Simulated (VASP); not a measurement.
GaN, 4 atoms in the cell. It takes space group P6_3mc (No. 186, hexagonal). The conventional cell has a = 3.219 Å, b = 3.219 Å, c = 5.244 Å, α = 90.00°, β = 90.00°, γ = 120.00°. Within 2.6 Å of Ga (site symmetry 3m) lie 4 N at 1.97 to 1.98 Å. Within 2.6 Å of N (site symmetry 3m) lie 4 Ga at 1.97 to 1.98 Å. 

- Program: VASP 6.6.1
- Task: single point
- Functional: PBE
- Potentials or basis: VASP PAW PBE potentials, release 64 (Ga_d, N)
- Cutoff: 600 eV
- k mesh: 12 × 12 × 6
- Occupations: gaussian, width 0.02 eV
- Spin: no spin polarisation
- Dipole correction: no
- Further INCAR settings: ALGO = Normal; EDIFF = 1e-06; NBANDS = 26

Potentials or basis: VASP PAW PBE potentials, release 64 (Ga_d, N).

The run is started by

```bash
$ cat potpaw_PBE.64/Ga_d/POTCAR potpaw_PBE.64/N/POTCAR > POTCAR
$ mpirun -np 1 vasp_std > vasp.out
```

Hardware: 1 thread of Intel Xeon 8481C, on a shared host.

**Question.** Estimate the wall time of this run.

**Answer.** Run time: 2.4 min on 1 thread of Intel Xeon 8481C, on a shared host, peak memory 0.24 GiB. Counts: scf iterations 15, k points 76.
